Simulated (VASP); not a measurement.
# CaS (Oldhamite) (Fm-3m) in VASP: further runs

The runs below take CaS (Oldhamite) through single point, with PBEsol.

Program: VASP 6.6.1. These are calculated values, not measurements. Logs are shortened: lines on timing, memory, paths and dates and some standing lists are left out, and cuts for length are marked.

### 1 The cell of the first run

Symmetry: Fm-3m, No. 225, cubic system. The conventional cell has a = 5.570 Å, b = 5.570 Å, c = 5.570 Å, α = 90.00°, β = 90.00°, γ = 90.00°. Ca (site symmetry m-3m) has 6 S at 2.78 Å within 3.7 Å. Within 3.7 Å of S (site symmetry m-3m) lie 6 Ca at 2.78 Å.

### 2 Single point, PBEsol (volume scaled by 0.94)

INCAR

```
SYSTEM = CaS
PREC     = Accurate       ! precision mode
ENCUT    = 500            ! plane-wave cutoff, eV
EDIFF    = 1E-6           ! SCF threshold, eV
ISMEAR   = -1             ! smearing method
SIGMA    = 0.05           ! smearing width, eV
LREAL    = .FALSE.        ! projectors in reciprocal space
LASPH    = .TRUE.         ! aspherical terms in the spheres
NELM     = 120            ! most SCF steps
ALGO     = Normal         ! electronic algorithm
ISIF     = 2              ! what is computed and relaxed
LWAVE    = .FALSE.        ! write WAVECAR
LCHARG   = .FALSE.        ! write CHGCAR
GGA      = PS             ! functional
NBANDS   = 15             ! bands
GGA_COMPAT= .FALSE.
```

KPOINTS

```
regular mesh
0
G
  8 8 8
  0 0 0
```

POSCAR

```
CaS
1.0
    0.0000000000      2.7849633071      2.7849633071
    2.7849633071      0.0000000000      2.7849633071
    2.7849633071      2.7849633071      0.0000000000
Ca S
1 1
Direct
    0.0000000000      0.0000000000      0.0000000000
    0.5000000000      0.5000000000      0.5000000000
```

Potentials or basis: VASP PAW PBE potentials, release 64 (Ca_sv, S).

On the command line:

```console
$ cat potpaw_PBE.64/Ca_sv/POTCAR potpaw_PBE.64/S/POTCAR > POTCAR
$ mpirun -np 1 vasp_std > vasp.out
```

OUTCAR:

```text
SYSTEM = CaS
   PREC = Accurate
   ENCUT = 500
   EDIFF = 1E-6
   ISMEAR = -1
   LREAL = .FALSE.
   LASPH = .TRUE.
   NELM = 120
   ISIF = 2
   GGA = PS

 ion  position               nearest neighbor table
   1  0.000  0.000  0.000-   2 2.78   2 2.78   2 2.78   2 2.78   2 2.78   2 2.78
   2  0.500  0.500  0.500-   1 2.78   1 2.78   1 2.78   1 2.78   1 2.78   1 2.78

  LATTYP: Found a face centered cubic cell.
 ALAT       =     5.5699266142

  Lattice vectors:

 A1 = (   0.0000000000,   2.7849633071,   2.7849633071)
 A2 = (   2.7849633071,   0.0000000000,   2.7849633071)
 A3 = (   2.7849633071,   2.7849633071,   0.0000000000)

Analysis of symmetry for initial positions (statically):
=====================================================================
 Subroutine PRICEL returns:
 Original cell was already a primitive cell.

 Routine SETGRP: Setting up the symmetry group for a
 face centered cubic supercell.

 Subroutine GETGRP returns: Found 48 space group operations
 (whereof 48 operations were pure point group operations)
 out of a pool of 48 trial point group operations.

The static configuration has the point symmetry O_h .

Analysis of symmetry for dynamics (positions and initial velocities):
=====================================================================
 Subroutine PRICEL returns:
 Original cell was already a primitive cell.

 Routine SETGRP: Setting up the symmetry group for a
 face centered cubic supercell.

 Subroutine GETGRP returns: Found 48 space group operations
 (whereof 48 operations were pure point group operations)
 out of a pool of 48 trial point group operations.

The dynamic configuration has the point symmetry O_h .

 Subroutine INISYM returns: Found 48 space group operations
 (whereof 48 operations are pure point group operations),
 and found     1 'primitive' translations

----------------------------------------------------------------------------------------

                                     Primitive cell

  volume of cell :      43.2005

  direct lattice vectors                    reciprocal lattice vectors
     0.000000000  2.784963307  2.784963307    -0.179535579  0.179535579  0.179535579
     2.784963307  0.000000000  2.784963307     0.179535579 -0.179535579  0.179535579
     2.784963307  2.784963307  0.000000000     0.179535579  0.179535579 -0.179535579

  length of vectors
     3.938532880  3.938532880  3.938532880     0.310964745  0.310964745  0.310964745

  position of ions in fractional coordinates (direct lattice)
     0.000000000  0.000000000  0.000000000
     0.500000000  0.500000000  0.500000000

  ion indices of the primitive-cell ions
   primitive index   ion index
                 1           1
                 2           2

----------------------------------------------------------------------------------------

 KPOINTS: regular mesh

Automatic generation of k-mesh.
 Grid dimensions read from file:
 generate k-points for:    8    8    8

 Generating k-lattice:

  Cartesian coordinates                     Fractional coordinates (reciprocal lattice)
    -0.022441947  0.022441947  0.022441947     0.125000000  0.000000000  0.000000000
     0.022441947 -0.022441947  0.022441947     0.000000000  0.125000000  0.000000000
     0.022441947  0.022441947 -0.022441947     0.000000000  0.000000000  0.125000000

  Length of vectors
     0.038870593  0.038870593  0.038870593

  Shift w.r.t. Gamma in fractional coordinates (k-lattice)
     0.000000000  0.000000000  0.000000000

 Subroutine IBZKPT returns following result:
 ===========================================

 Found     29 irreducible k-points:

 Following reciprocal coordinates:
            Coordinates               Weight
  0.000000  0.000000  0.000000      1.000000
  0.125000  0.000000  0.000000      8.000000
  0.250000  0.000000  0.000000      8.000000
  0.375000  0.000000  0.000000      8.000000
  0.500000  0.000000  0.000000      4.000000
  0.125000  0.125000  0.000000      6.000000
[... 16 lines left out ...]
  0.500000  0.250000  0.125000     48.000000
 -0.375000  0.250000  0.125000     24.000000
 [... further k-points ...]
   k-points           NKPTS =     29   k-points in BZ     NKDIM =     29   number of bands    NBANDS=     15
   number of dos      NEDOS =    301   number of ions     NIONS =      2
   total plane-waves  NPLWV =  27000
   dimension x,y,z NGX =    30 NGY =   30 NGZ =   30
   dimension x,y,z NGXF=    60 NGYF=   60 NGZF=   60
   ions per type =               1   1
   NGX,Y,Z   is equivalent  to a cutoff of  12.66, 12.66, 12.66 a.u.
   NGXF,Y,Z  is equivalent  to a cutoff of  25.33, 25.33, 25.33 a.u.
 SYSTEM =  CaS
   PREC   = accura    normal or accurate (medium, high low for compatibility)
   ISTART =      0    job   : 0-new  1-cont  2-samecut
   ICHARG =      2    charge: 1-file 2-atom 10-const
   ISPIN  =      1    spin polarized calculation?
   LNONCOLLINEAR =      F non collinear calculations
   LSORBIT =      F    spin-orbit coupling
   LASPH  =      T    aspherical Exc in radial PAW
   ENCUT  =  500.0 eV  36.75 Ry    6.06 a.u.   7.18  7.18  7.18*2*pi/ulx,y,z
   NELM   =    120;   NELMIN=  2; NELMDL= -5     # of ELM steps
   EDIFF  = 0.1E-05   stopping-criterion for ELM
   LREAL  =      F    real-space projection
   EDIFFG = 0.1E-04   stopping-criterion for IOM
   NSW    =      0    number of steps for IOM
   IBRION =     -1    ionic relax: 0-MD 1-quasi-New 2-CG
   NFREE  =      0    steps in history (QN), initial steepest desc. (CG)
   ISIF   =      2    stress and relaxation
   ISYM   =      2    0-nonsym 1-usesym 2-fastsym
   POTIM  = 0.5000    time-step for ionic-motion
   TEBEG  =    0.0;   TEEND  =   0.0 temperature during run
   PSTRESS=    0.0 pullay stress
   NELECT =      16.0000    total number of electrons
   NUPDOWN=      -1.0000    fix difference up-down
   EMIN   =  10.00;   EMAX   =-10.00  energy-range for DOS
   EFERMI =   0.00;   METHOD = LEGACY
   ISMEAR =    -1;   SIGMA  =   0.05  broadening in eV -4-tet -1-fermi 0-gaus
   EFERMI_NEDOS =   21; number of points for ismear=-14 and -15
   IALGO  =     38    algorithm
   IMIX   =      4    mixing-type and parameters
     AMIX     =   0.40;   BMIX     =  1.00
     AMIX_MAG =   1.60;   BMIX_MAG =  1.00
  volume/ion in A,a.u.               =      21.60       145.77
  Fermi-wavevector in a.u.,A,eV,Ry     =   1.175670  2.221694 18.805964  1.382199
  Thomas-Fermi vector in A             =   2.312047
   LORBIT       =      0    0 simple, 1 ext, 2 COOP (PROOUT), +10 PAW based schemes
   GGA     = PS    functional components
   LHFCALC =     F    Hartree Fock is set to
   AEXX    =    0.0000 exact exchange contribution
   IVDW    =     0    specifies the selected vdW correction
   LEPSILON=     F    determine dielectric tensor
   LRPA    =     F    only Hartree local field effects (RPA)
 non-spin polarized calculation
  energy-cutoff  :      500.00
  volume of cell :       43.20
 maximum number of plane-waves:      1121
 NGX is ok and might be reduce to    30
   NGX = 15   NGY = 15   NGZ = 15

 number of electron      15.9999997 magnetization

 Free energy of the ion-electron system (eV)
  ---------------------------------------------------
  ext. energy  EPLUGINS =         0.00000000
  ---------------------------------------------------
  free energy    TOTEN  =       -10.90331428 eV

  energy without entropy =      -10.90331428  energy(sigma->0) =      -10.90331428

 E-fermi :   4.0867     XC(G=0):  -9.7991

 val. band max:        3.1415127946   @ k =   0.0000   0.0000   0.0000
 cond. band min:       5.2017442870   @ k =   0.5000   0.5000   0.0000
 fundamental gap:      2.0602314923
 Fermi energy:         4.0866792175

 k-point     1 :       0.0000    0.0000    0.0000
  band No.  band energies     occupation
      1     -35.6338      2.00000
      2     -16.7048      2.00000
      3     -16.7048      2.00000
      4     -16.7048      2.00000
      5      -8.4204      2.00000
      6       3.1415      2.00000
      7       3.1415      2.00000
      8       3.1415      2.00000
      9       7.1976      0.00000
     10       7.1976      0.00000
     11       7.1976      0.00000
     12       7.5365      0.00000
     13       7.8878      0.00000
     14       7.8878      0.00000
     15      13.9251      0.00000

 k-point     2 :       0.1250    0.0000    0.0000
  band No.  band energies     occupation
      1     -35.6314      2.00000
      2     -16.7409      2.00000
      3     -16.7074      2.00000
      4     -16.7074      2.00000
      5      -8.2900      2.00000
      6       2.4156      2.00000
      7       2.8760      2.00000
      8       2.8760      2.00000
      9       7.2278      0.00000
     10       7.4520      0.00000
     11       7.4520      0.00000
     12       8.3203      0.00000
     13       8.3525      0.00000
     14       8.3525      0.00000
     15      14.2302      0.00000

 k-point     3 :       0.2500    0.0000    0.0000
  band No.  band energies     occupation
      1     -35.6254      2.00000
      2     -16.8257      2.00000
      3     -16.7135      2.00000
      4     -16.7135      2.00000
      5      -7.9581      2.00000
      6       1.1406      2.00000
      7       2.3667      2.00000
      8       2.3667      2.00000
      9       7.3605      0.00000
     10       8.0956      0.00000
     11       8.0956      0.00000
     12       9.4947      0.00000
     13       9.4947      0.00000
     14       9.7138      0.00000
     15      13.8302      0.00000
[... 343 lines left out ...]
 k-point    23 :       0.5000    0.2500    0.1250
  band No.  band energies     occupation
      1     -35.6162      2.00000
      2     -16.8789      2.00000
      3     -16.7686      2.00000
      4     -16.7339      2.00000
      5      -7.5859      2.00000
      6       0.3948      2.00000
      7       1.6802      2.00000
      8       1.9249      2.00000
      9       7.3774      0.00000
     10       9.1476      0.00000
     11       9.4415      0.00000
     12       9.5972      0.00000
     13      10.2603      0.00000
     14      11.9281      0.00000
     15      12.2758      0.00000

 k-point    24 :      -0.3750    0.2500    0.1250
  band No.  band energies     occupation
      1     -35.6142      2.00000
      2     -16.8962      2.00000
      3     -16.7729      2.00000
      4     -16.7404      2.00000
      5      -7.4915      2.00000
      6       0.2501      2.00000
      7       1.4755      2.00000
      8       1.8257      2.00000
      9       8.1176      0.00000
     10       8.4769      0.00000
     11       9.7791      0.00000
     12      10.1553      0.00000
     13      10.4331      0.00000
     14      11.3867      0.00000
     15      12.8880      0.00000

 [... further k-points ...]
[... 5 lines left out ...]
  --------------------------------------------------------------------------------------
  -------------------------------------------------------------------------------------
  Total        0.6626350      0.6626350      0.6626350      0.0000000      0.0000000      0.0000000
  in kB       24.5751681     24.5751681     24.5751681      0.0000000      0.0000000      0.0000000
  external PRESSURE =      24.5751681 kB  Pullay stress =       0.0000000 kB

 VOLUME and BASIS-vectors are now :
 -----------------------------------------------------------------------------
  energy-cutoff  :      500.00
  volume of cell :       43.20
      direct lattice vectors                 reciprocal lattice vectors
     0.000000000  2.784963307  2.784963307    -0.179535579  0.179535579  0.179535579
     2.784963307  0.000000000  2.784963307     0.179535579 -0.179535579  0.179535579
     2.784963307  2.784963307  0.000000000     0.179535579  0.179535579 -0.179535579

 POSITION                                       TOTAL-FORCE (eV/Angst)
 -----------------------------------------------------------------------------------
      0.00000      0.00000      0.00000         0.000000     -0.000000     -0.000000
      2.78496      2.78496      2.78496        -0.000000      0.000000      0.000000
 -----------------------------------------------------------------------------------
    total drift:                               -0.000000      0.000000      0.000000

  FREE ENERGIE OF THE ION-ELECTRON SYSTEM (eV)
  ---------------------------------------------------
  free  energy   TOTEN  =       -10.9033142763 eV

  energy  without entropy=      -10.9033142762  energy(sigma->0) =      -10.90331428
```

It took 20 s on 1 thread of Intel Xeon Platinum 8375C at 2.90GHz (Ice Lake), shared host; peak memory 0.17 GiB.

Results:

- Free energy: -10.9033 eV
- Pressure: 2.5 GPa
- Band gap on the k mesh: 2.06 eV, indirect (least direct gap 2.93 eV)

Caveat: the PAW data sets were made with another functional, which shifts forces and pressure a little.

(Part 1 of 2 ends here.)
